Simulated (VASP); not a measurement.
# Si15SnC15 (a cell with a defect) in VASP: further runs

Si15SnC15 (a cell with a defect) is run at these levels: PBE, LDA; tasks: single point.

All numbers are computed with VASP 6.6.1; they aren't measurements. Logs are shortened: lines on timing, memory, paths and dates and some standing lists are left out, and cuts for length are marked.

**1. The cell of the first run**

The cell holds a defect, 31 atoms: a = 7.586 Å, b = 7.586 Å, c = 7.586 Å, α = 109.47°, β = 109.47°, γ = 109.47°.

**2. Single point, PBE**

INCAR reads:

```
ALGO = Normal
EDIFF = 1E-6
ENCUT = 520
GGA = PE
GGA_COMPAT = F
ISIF = 2
ISMEAR = -1
LASPH = T
LCHARG = T
LELF = T
LREAL = Auto
LVHAR = T
LWAVE = F
NBANDS = 88
NELM = 120
PREC = Accurate
SIGMA = 0.01
```

KPOINTS reads:

```
Automatic mesh
0
Gamma
  1 1 1
  0.25 0.25 0.25
```

POSCAR reads:

```
Si15SnC15
1.0
   -4.3797050000      4.3797050000     -4.3797050000
    4.3797050000      4.3797050000      4.3797050000
    4.3797050000     -4.3797050000     -4.3797050000
Si Sn C
15 1 15
Direct
    0.0140966115      0.0134956578      0.7679601708
   -0.0145143337      0.2220845925      0.4771030241
    0.0014966761      0.4906685496      0.2514195591
   -0.0029771412      0.7593234019      0.0256931688
    0.2227236766     -0.0150062618      0.4771540549
    0.2486568159      0.5116208740     -0.0091944549
    0.2573512371      0.7567480002      0.7514262947
    0.4912308021      0.0008871602      0.2514193308
    0.5121997943      0.2480587163     -0.0091923999
    0.4976588606      0.4970575644      0.7348957293
    0.5092862419      0.7722797540      0.5120472726
    0.7598636210     -0.0035658794      0.0257412314
    0.7573505521      0.2567668370      0.7514437616
    0.7728570760      0.5086864298      0.5120457885
    0.7392161116      0.7386023716      0.2514014072
    0.2850889501      0.2844567157      0.2517285982
    0.0043467539      0.2527270672      0.7428855368
    0.0193797299      0.4933105084      0.5050130089
   -0.0209309759      0.7181477976      0.2514059737
    0.2533163763      0.0037519650      0.7428882767
    0.0551122735      0.0546100708      0.2515307538
    0.2605149205      0.5471530617      0.2514312037
    0.2403191539      0.7651895504     -0.0021774298
    0.4939205951      0.0188135959      0.5050380106
    0.5477702265      0.2598955866      0.2514315462
    0.4954824583      0.4948818471     -0.0092390926
    0.5129235873      0.7613243358      0.7599842912
    0.7186543386     -0.0216016832      0.2514048321
    0.7657803437      0.2397346397     -0.0021528847
    0.7619118183      0.5123274284      0.7599829212
    0.7561096010      0.7555091039      0.5120248967
```

Potentials or basis: VASP PAW PBE potentials, release 64 (Si, Sn_d, C).

Started as:

```bash
$ cat potpaw_PBE.64/Si/POTCAR potpaw_PBE.64/Sn_d/POTCAR potpaw_PBE.64/C/POTCAR > POTCAR
$ mpirun -np 1 vasp_std > vasp.out
```

OUTCAR:

```text
EDIFF = 1E-6
   ENCUT = 520
   GGA = PE
   ISIF = 2
   ISMEAR = -1
   LASPH = T
   LREAL = Auto
   NELM = 120
   PREC = Accurate

 ion  position               nearest neighbor table
   1  0.014  0.013  0.768-  20 1.91  17 1.91  31 1.95  16 3.01   9 3.09   6 3.09   7 3.10  13 3.10
                             5 3.11   2 3.11  14 3.13  11 3.13
   2  0.985  0.222  0.477-  28 1.88  17 1.90  18 1.91  21 2.10  12 2.80   5 2.94  15 3.00   3 3.07
                             8 3.07  14 3.10   1 3.11  13 3.12  16 3.27
   3  0.001  0.491  0.251-  19 1.79  22 1.87  29 1.88  18 1.88  14 3.03   9 3.03  16 3.05  12 3.07
                             2 3.07   5 3.07   4 3.07  13 3.10   7 3.10
   4  0.997  0.759  0.026-  19 1.88  30 1.90  23 1.91  21 2.10   5 2.80  12 2.94  15 3.00   8 3.06
                             3 3.07   6 3.11  10 3.11  13 3.12  16 3.28
   5  0.223  0.985  0.477-  19 1.88  20 1.90  24 1.91  21 2.10   4 2.80   2 2.94  15 3.00   8 3.07
                             3 3.07  11 3.10   1 3.11   7 3.12  16 3.27
   6  0.249  0.512  0.991-  22 1.87  17 1.90  26 1.92  23 1.93   7 3.00  16 3.03   8 3.03  13 3.04
                            15 3.05   1 3.09   4 3.11  10 3.13
   7  0.257  0.757  0.751-  23 1.90  18 1.90  27 1.91  20 1.91  14 3.00   6 3.00   9 3.04  11 3.04
                            10 3.10   1 3.10   8 3.10   3 3.10  12 3.12   5 3.12
   8  0.491  0.001  0.251-  28 1.79  25 1.87  23 1.88  24 1.88  11 3.03   6 3.03  16 3.05   4 3.06
                             5 3.07   2 3.07  12 3.07   7 3.10  13 3.10
   9  0.512  0.248  0.991-  25 1.87  20 1.90  26 1.92  29 1.93  13 3.00  16 3.03   3 3.03   7 3.04
                            15 3.05   1 3.09  12 3.10  10 3.13
  10  0.498  0.497  0.735-  30 1.91  27 1.91  26 1.95  16 3.00  14 3.09  11 3.09  13 3.10   7 3.10
                             4 3.11  12 3.11   9 3.13   6 3.13
  11  0.509  0.772  0.512-  22 1.87  27 1.90  31 1.92  24 1.93  13 3.00  16 3.03   8 3.03   7 3.04
                            15 3.05  10 3.09   5 3.10   1 3.13
  12  0.760  0.996  0.026-  28 1.88  27 1.90  29 1.91  21 2.10   2 2.80   4 2.94  15 3.00   3 3.07
                             8 3.07   9 3.10  10 3.11   7 3.12  16 3.28
  13  0.757  0.257  0.751-  24 1.90  29 1.90  30 1.91  17 1.91  11 3.00   9 3.00   6 3.04  14 3.04
                            10 3.10   1 3.10   3 3.10   8 3.10   2 3.12   4 3.12
  14  0.773  0.509  0.512-  25 1.87  30 1.90  31 1.92  18 1.93   7 3.00  16 3.03   3 3.03  13 3.04
                            15 3.05  10 3.09   2 3.10   1 3.13
  15  0.739  0.739  0.251-  28 1.88  19 1.88  31 1.90  26 1.90   2 3.00  12 3.00   5 3.00   4 3.00
                             9 3.05   6 3.05  14 3.05  11 3.05
  16  0.285  0.284  0.252-  21 2.01  25 2.06  22 2.06  10 3.00   1 3.01  14 3.03  11 3.03   9 3.03
                             6 3.03   8 3.05   3 3.05   5 3.27   2 3.27   4 3.28  12 3.28
  17  0.004  0.253  0.743-   2 1.90   6 1.90  13 1.91   1 1.91
  18  0.019  0.493  0.505-   3 1.88   7 1.90   2 1.91  14 1.93
  19  0.979  0.718  0.251-   3 1.79  15 1.88   5 1.88   4 1.88
  20  0.253  0.004  0.743-   5 1.90   9 1.90   7 1.91   1 1.91
  21  0.055  0.055  0.252-  16 2.01   2 2.10   5 2.10  12 2.10   4 2.10
  22  0.261  0.547  0.251-   3 1.87   6 1.87  11 1.87  16 2.06
  23  0.240  0.765  0.998-   8 1.88   7 1.90   4 1.91   6 1.93
  24  0.494  0.019  0.505-   8 1.88  13 1.90   5 1.91  11 1.93
  25  0.548  0.260  0.251-   8 1.87   9 1.87  14 1.87  16 2.06
  26  0.495  0.495  0.991-  15 1.90   9 1.92   6 1.92  10 1.95
  27  0.513  0.761  0.760-  12 1.90  11 1.90   7 1.91  10 1.91
  28  0.719  0.978  0.251-   8 1.79  15 1.88   2 1.88  12 1.88
  29  0.766  0.240  0.998-   3 1.88  13 1.90  12 1.91   9 1.93
  30  0.762  0.512  0.760-   4 1.90  14 1.90  13 1.91  10 1.91
  31  0.756  0.756  0.512-  15 1.90  14 1.92  11 1.92   1 1.95

  LATTYP: Found a body centered cubic cell.
 ALAT       =     8.7594100000

  Lattice vectors:

 A1 = (  -4.3797050000,   4.3797050000,  -4.3797050000)
 A2 = (   4.3797050000,   4.3797050000,   4.3797050000)
 A3 = (   4.3797050000,  -4.3797050000,  -4.3797050000)

Analysis of symmetry for initial positions (statically):
=====================================================================
 Subroutine PRICEL returns:
 Original cell was already a primitive cell.

 Routine SETGRP: Setting up the symmetry group for a
 body centered cubic supercell.

 Subroutine GETGRP returns: Found  1 space group operations
 (whereof  1 operations were pure point group operations)
 out of a pool of 48 trial point group operations.

The static configuration has the point symmetry C_1 .

Analysis of symmetry for dynamics (positions and initial velocities):
=====================================================================
 Subroutine PRICEL returns:
 Original cell was already a primitive cell.

 Routine SETGRP: Setting up the symmetry group for a
 body centered cubic supercell.

 Subroutine GETGRP returns: Found  1 space group operations
 (whereof  1 operations were pure point group operations)
[... 98 lines left out ...]

  Cartesian coordinates                     Fractional coordinates (reciprocal lattice)
     0.000000000  0.114162940 -0.114162940     1.000000000  0.000000000  0.000000000
     0.114162940  0.114162940  0.000000000     0.000000000  1.000000000  0.000000000
     0.114162940  0.000000000 -0.114162940     0.000000000  0.000000000  1.000000000

  Length of vectors
     0.161450778  0.161450778  0.161450778

  Shift w.r.t. Gamma in fractional coordinates (k-lattice)
     0.250000000  0.250000000  0.250000000

 Subroutine IBZKPT returns following result:
 ===========================================

 Found      1 irreducible k-points:

 Following reciprocal coordinates:
            Coordinates               Weight
  0.250000  0.250000  0.250000      2.000000
   k-points           NKPTS =      1   k-points in BZ     NKDIM =      1   number of bands    NBANDS=     88
   number of dos      NEDOS =    301   number of ions     NIONS =     31
   total plane-waves  NPLWV = 175616
   dimension x,y,z NGX =    56 NGY =   56 NGZ =   56
   dimension x,y,z NGXF=   112 NGYF=  112 NGZF=  112
   ions per type =              15   1  15
   NGX,Y,Z   is equivalent  to a cutoff of  12.27, 12.27, 12.27 a.u.
   NGXF,Y,Z  is equivalent  to a cutoff of  24.55, 24.55, 24.55 a.u.
 SYSTEM =  unknown system
   PREC   = accura    normal or accurate (medium, high low for compatibility)
   ISTART =      0    job   : 0-new  1-cont  2-samecut
   ICHARG =      2    charge: 1-file 2-atom 10-const
   ISPIN  =      1    spin polarized calculation?
   LNONCOLLINEAR =      F non collinear calculations
   LSORBIT =      F    spin-orbit coupling
   LASPH  =      T    aspherical Exc in radial PAW
   ENCUT  =  520.0 eV  38.22 Ry    6.18 a.u.  14.10 14.10 14.10*2*pi/ulx,y,z
   NELM   =    120;   NELMIN=  2; NELMDL= -5     # of ELM steps
   EDIFF  = 0.1E-05   stopping-criterion for ELM
   LREAL  =      T    real-space projection
   EDIFFG = 0.1E-04   stopping-criterion for IOM
   NSW    =      0    number of steps for IOM
   IBRION =     -1    ionic relax: 0-MD 1-quasi-New 2-CG
   NFREE  =      0    steps in history (QN), initial steepest desc. (CG)
   ISIF   =      2    stress and relaxation
   ISYM   =      2    0-nonsym 1-usesym 2-fastsym
   POTIM  = 0.5000    time-step for ionic-motion
   TEBEG  =    0.0;   TEEND  =   0.0 temperature during run
   PSTRESS=    0.0 pullay stress
   NELECT =     134.0000    total number of electrons
   NUPDOWN=      -1.0000    fix difference up-down
   EMIN   =  10.00;   EMAX   =-10.00  energy-range for DOS
   EFERMI =   0.00;   METHOD = LEGACY
   ISMEAR =    -1;   SIGMA  =   0.01  broadening in eV -4-tet -1-fermi 0-gaus
   EFERMI_NEDOS =   21; number of points for ismear=-14 and -15
   IALGO  =     38    algorithm
   IMIX   =      4    mixing-type and parameters
     AMIX     =   0.40;   BMIX     =  1.00
     AMIX_MAG =   1.60;   BMIX_MAG =  1.00
  volume/ion in A,a.u.               =      10.84        73.15
  Fermi-wavevector in a.u.,A,eV,Ry     =   1.204976  2.277074 19.755198  1.451966
  Thomas-Fermi vector in A             =   2.340685
   LORBIT       =      0    0 simple, 1 ext, 2 COOP (PROOUT), +10 PAW based schemes
   GGA     = PE    functional components
   LHFCALC =     F    Hartree Fock is set to
   AEXX    =    0.0000 exact exchange contribution
   IVDW    =     0    specifies the selected vdW correction
   LEPSILON=     F    determine dielectric tensor
   LRPA    =     F    only Hartree local field effects (RPA)
 non-spin polarized calculation
  energy-cutoff  :      520.00
  volume of cell :      336.04
 maximum number of plane-waves:      9024
 NGX is ok and might be reduce to    56
   NGX = 29   NGY = 29   NGZ = 29

 number of electron     133.9999995 magnetization

 Free energy of the ion-electron system (eV)
  ---------------------------------------------------
  ext. energy  EPLUGINS =         0.00000000
  ---------------------------------------------------
  free energy    TOTEN  =      -217.80611252 eV

  energy without entropy =     -217.80611252  energy(sigma->0) =     -217.80611252

 E-fermi :   8.9693     XC(G=0): -11.3364

 val. band max:        8.7269144140   @ k =   0.2500   0.2500   0.2500
 cond. band min:      10.4935123375   @ k =   0.2500   0.2500   0.2500
 fundamental gap:      1.7665979235
 Fermi energy:         8.9692858506

 k-point     1 :       0.2500    0.2500    0.2500
  band No.  band energies     occupation
      1     -12.3606      2.00000
      2     -12.3410      2.00000
      3     -12.3240      2.00000
      4     -12.2322      2.00000
      5     -12.2318      2.00000
      6      -6.3147      2.00000
[... 71 lines left out ...]
     78      12.2667      0.00000
     79      12.4037      0.00000
 [bands above 79 left out]

------------------------ aborting loop because EDIFF is reached ----------------------------------------

  FORCE on cell =-STRESS in cart. coord.  units (eV):
  Direction    XX          YY          ZZ          XY          YZ          ZX
  --------------------------------------------------------------------------------------
  -------------------------------------------------------------------------------------
  Total       -1.6161297     31.9076443     -1.6130131      0.0086364     -0.0363258      7.5158232
  in kB       -7.7053473    152.1285606     -7.6904881      0.0411765     -0.1731933     35.8337755
  external PRESSURE =      45.5775751 kB  Pullay stress =       0.0000000 kB

 VOLUME and BASIS-vectors are now :
 -----------------------------------------------------------------------------
  energy-cutoff  :      520.00
  volume of cell :      336.04
      direct lattice vectors                 reciprocal lattice vectors
    -4.379705000  4.379705000 -4.379705000     0.000000000  0.114162940 -0.114162940
     4.379705000  4.379705000  4.379705000     0.114162940  0.114162940  0.000000000
     4.379705000 -4.379705000 -4.379705000     0.114162940  0.000000000 -0.114162940

 POSITION                                       TOTAL-FORCE (eV/Angst)
 -----------------------------------------------------------------------------------
      3.36081     -3.24259     -3.36607        -0.003959      0.006788      0.004363
     -1.25390      3.19923     -5.43304        -0.000994     -0.005860      0.005117
      3.24357      1.05439      1.04129         0.004189      0.007078      0.009784
     -0.92853      7.57975     -1.15358        -0.001286     -0.007569     -0.001964
      5.42831      3.19965      1.24872        -0.005659     -0.007179      0.000115
      5.49114     -1.00964     -3.18773        -0.000491     -0.005611     -0.000901
[... 23 lines left out ...]
      2.23539      2.25229     -4.42161        -0.004442      0.007732     -0.000790
      2.23989      4.37793     -2.24515        -0.001509     -0.000735      0.004657
 -----------------------------------------------------------------------------------
    total drift:                                0.010658      0.006302     -0.036655

  FREE ENERGIE OF THE ION-ELECTRON SYSTEM (eV)
  ---------------------------------------------------
  free  energy   TOTEN  =      -217.8061125245 eV

  energy  without entropy=     -217.8061125245  energy(sigma->0) =     -217.80611252
```

Wall time 2.2 min (1 thread of Intel Xeon 8481C, shared host); peak memory 0.41 GiB.

What came out:

```yaml
Free_energy: -217.8061 eV
Pressure: 4.6 GPa
Largest_force: 0.046 eV/Å
Band_gap_on_the_k_mesh: 1.77 eV
```

Forces on the atoms (eV/Å):
```
Si  -0.004  0.007  0.004
Si  -0.001 -0.006  0.005
Si   0.004  0.007  0.010
Si  -0.001 -0.008 -0.002
Si  -0.006 -0.007  0.000
Si   0.000 -0.006 -0.001
Si  -0.001  0.003  0.000
Si  -0.008  0.005 -0.002
Si   0.001 -0.004  0.000
Si   0.005  0.008 -0.003
Si  -0.003 -0.005  0.001
Si   0.000 -0.005  0.002
Si   0.000  0.003 -0.001
Si  -0.001 -0.003  0.002
Si   0.000  0.004  0.000
Sn   0.009 -0.033 -0.014
C    0.009  0.004 -0.002
C   -0.002  0.004  0.001
C   -0.012 -0.011 -0.007
C    0.004  0.007 -0.008
C    0.006  0.044 -0.012
C   -0.007 -0.015 -0.005
C    0.003  0.007  0.002
C   -0.003  0.005  0.004
C    0.009 -0.013  0.009
C    0.001 -0.006  0.005
C   -0.001  0.004  0.002
C    0.005 -0.006  0.005
C    0.000  0.010  0.000
C   -0.004  0.008 -0.001
C   -0.002 -0.001  0.005
```

Levels at points of the mesh, in eV from the valence-band top:
```tsv
k point	band 64	band 65	band 66	band 67	band 68	band 69	band 70	band 71
(0.25, 0.25, 0.25)	-0.78	-0.76	-0.51	0.00	1.77	1.91	2.07	2.74
```

Caveat: the k points lie up to 1.01 Å⁻¹ apart, too coarse for converged energies, forces and pressures; spin-orbit coupling is left out, which moves the levels of the heavy elements.

(Continued in part 2 of 2.)
